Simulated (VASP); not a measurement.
Input of a VASP 6.6.1 run:

The input INCAR:

```
ALGO = Normal
EDIFF = 1E-6
ENCUT = 500
GGA = PE
GGA_COMPAT = False
ISIF = 2
ISMEAR = 0
LASPH = True
LCHARG = False
LREAL = False
LWAVE = False
NBANDS = 21
NELM = 120
PREC = Accurate
SIGMA = 0.01
```

The input KPOINTS:

```
k-points
0
Gamma
  6 6 6
```

The input POSCAR:

```
Ge
1.0
    0.0000000000      2.8002453546      2.8002453546
    2.8002453546      0.0000000000      2.8002453546
    2.8002453546      2.8002453546      0.0000000000
Ge
2
Direct
    0.0000000000      0.0000000000      0.0000000000
    0.2500000000      0.2500000000      0.2500000000
```

Potentials or basis: VASP PAW PBE potentials, release 64 (Ge_d).

The run is started by

```bash
$ cat potpaw_PBE.64/Ge_d/POTCAR > POTCAR
$ mpirun -np 1 vasp_std > vasp.out
```

**Question.** Predict the pressure.

**Answer.** 5.8 GPa.

**Question.** Estimate the band gap on the k mesh.

**Answer.** 0.28 eV (least direct gap 0.32 eV).

Caveat: the cell stands under pressure. A k mesh can miss the band edges.

The PBE single point behind this (2 atoms in its input) needed 9.4 s on one MPI rank of Intel Xeon 8481C. The host was shared, so the time is rough.
